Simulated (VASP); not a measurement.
Input of a VASP 6.6.1 run:

Contents of INCAR:

```
SYSTEM = K
ALGO = Normal
EDIFF = 1E-6
ENCUT = 500
GGA = PS
GGA_COMPAT = .False.
ISIF = 2
ISMEAR = -1
ISYM = 0
LASPH = .True.
LCHARG = .True.
LELF = .True.
LREAL = .False.
LVHAR = .True.
LWAVE = .False.
NBANDS = 16
NELM = 120
PREC = Accurate
SIGMA = 0.05
```

Contents of KPOINTS:

```
k-points
0
Gamma
  10 10 5
  0 0 0
```

Contents of POSCAR:

```
K
1.0
    3.4389403882      0.0000000000      0.0000000000
   -1.7194701941      2.9782097382      0.0000000000
    0.0000000000      0.0000000000      5.5710834288
K
2
Direct
    0.3333333333      0.6666666667      0.2500000000
    0.6666666667      0.3333333333      0.7500000000
```

Potentials or basis: VASP PAW PBE potentials, release 64 (K_sv).

The run is started by

```sh
$ cat potpaw_PBE.64/K_sv/POTCAR > POTCAR
$ mpirun -np 1 vasp_std > vasp.out
```

Q: What does it give for the pressure?

A: 16.3 GPa.

Q: What does it give for the band gap on the k mesh?

A: Zero (bands 9 and 10 overlap by 2.21 eV).

Stress tensor (GPa, compression positive):
```
16.18  0.00  0.00
 0.00 16.18  0.00
 0.00  0.00 16.67
```

Caveat: the cell stands under pressure; the PAW data sets were made with another functional, which shifts forces and pressure a little.

Timing: the PBEsol single point behind this (2 atoms in its input) needed 2.4 min on one MPI rank of Intel Xeon 8481C. The host was shared with other jobs, which can slow a run.
